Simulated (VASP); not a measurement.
A run of VASP 6.6.1 is set up as follows.

The input INCAR:

```
SYSTEM = In8SiSb8Cl4
PREC = Accurate
ENCUT = 520
EDIFF = 1E-7
ISMEAR = -1
SIGMA = 0.05
LREAL = Auto
LASPH = .True.
NELM = 100
ALGO = Normal
ISIF = 2
LWAVE = .False.
LCHARG = .False.
GGA = PE
IVDW = 12
NBANDS = 104
```

KPOINTS

```
regular mesh
0
Gamma
  2 2 1
  0 0 0
```

POSCAR

```
In8SiSb8Cl4
1.0
    9.1372340000      0.0000000000      0.0000000000
    4.5686170000      7.9130770000      0.0000000000
    0.0000000000      0.0000000000     20.6628250000
In Sb Si Cl
8 8 1 4
Direct
    0.0000000000      0.0000000000      0.0483960930
    0.9999977814      0.4999951346      0.0483960930
    0.4999981395      0.0000000000      0.0483960930
    0.4999996419      0.4999951346      0.0483960930
    0.6833637156      0.6689433200      0.2224284434
    0.7379186425      0.1306445015      0.2321899353
    0.1803465028      0.6409011311      0.2210152774
    0.2110881658      0.1227588206      0.2244707585
    0.1660822342      0.1645504018      0.0770610989
    0.1652876100      0.6694867243      0.0730732608
    0.6720503345      0.1625916189      0.0726280167
    0.6674811900      0.6675911280      0.0716649345
    0.8579530793      0.8093438242      0.2868097658
    0.8701698797      0.3380353812      0.2701179534
    0.3573247608      0.7980839817      0.2828558051
    0.3824440759      0.2991756557      0.1740662276
    0.5338366833      0.3145173489      0.4941241094
    0.4982732215      0.1875755790      0.4194682963
    0.6561760716      0.4279119235      0.4522614889
    0.3130005106      0.4752512834      0.5416732707
    0.6765703604      0.1476416822      0.5665101456
```

Potentials or basis: VASP PAW PBE potentials, release 64 (In_d, Sb, Si, Cl).

Command:

```sh
$ cat potpaw_PBE.64/In_d/POTCAR potpaw_PBE.64/Sb/POTCAR potpaw_PBE.64/Si/POTCAR potpaw_PBE.64/Cl/POTCAR > POTCAR
$ mpirun -np 1 vasp_std > vasp.out
```

Question: Estimate the band gap on the k mesh.

Answer: 0.18 eV (least direct gap 0.33 eV).

Question: Predict the largest force.

Answer: 1.233 eV/Å.

Question: Estimate the dispersion energy per atom.

Answer: -0.198 eV.

Forces on the atoms (eV/Å):
```
In   0.221  0.043 -0.863
In   0.157 -0.224 -0.136
In  -0.083  0.220 -0.272
In  -0.025 -0.166 -0.123
In  -0.248  0.025 -0.121
In  -0.188  0.297 -0.267
In   0.288  0.248  0.228
In  -0.126  0.050  0.091
Sb  -0.232 -0.015  0.177
Sb  -0.107  0.147  0.292
Sb   0.248 -0.045  0.117
Sb  -0.028 -0.063  0.414
Sb   0.190 -0.029 -0.218
Sb   0.023 -0.422  0.004
Sb  -0.061  0.037 -0.424
Sb  -0.017 -0.115  1.227
Si   0.135 -0.234  0.150
Cl  -0.061  0.142  0.295
Cl  -0.421 -0.055  0.429
Cl   0.253 -0.022 -0.509
Cl   0.080  0.180 -0.490
```

Caveat: there is no dipole correction, which matters where the two faces differ; semilocal functionals underestimate gaps, and a narrow one can read as zero; spin-orbit coupling is left out, which moves the levels of the heavy elements.

Cost: the PBE+D3(BJ) single point behind this (21 atoms in its input) took 67 min of wall time on one MPI rank of Intel Xeon 8259CL. The host was shared with other jobs, which can slow a run.
